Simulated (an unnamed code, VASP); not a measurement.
Two plane-wave programs on NbSb

```
CELL_PARAMETERS angstrom
0.00000 3.14703 3.14703
3.14703 0.00000 3.14703
3.14703 3.14703 0.00000
ATOMIC_POSITIONS crystal
Nb 0.00000 0.00000 0.00000
Sb 0.25000 0.25000 0.25000
```

Alike in both runs: functional PBE; k mesh 10 × 10 × 10; occupations fermi-dirac, width 0.05 eV; no spin polarisation.

The unnamed code relaxed the structure, and its values are those at the end. VASP's run is a single point on that final structure, the one shown.

|  | VASP | unnamed code |
| --- | --- | --- |
| version | VASP 6.6.1 | unnamed code |
| potentials or method | VASP PAW PBE potentials, release 64 (Nb_sv, Sb) | PAW with the unnamed code's default frozen-core files, scalar-relativistic |
| plane-wave cutoff (eV) | 520 | 420 |
| valence electrons in the cell | 18 | 28 |

```csv
,VASP,unnamed code,unnamed code less VASP
pressure (GPa),-0.1,0.0,+0.07
```

With one functional, cell and mesh, what is left measures potentials, basis and numerics. VASP's potentials hold 18 valence electrons a cell and the unnamed code's 28, so a difference there can come from the potentials and not from the codes.

Neither program's run includes spin-orbit coupling.
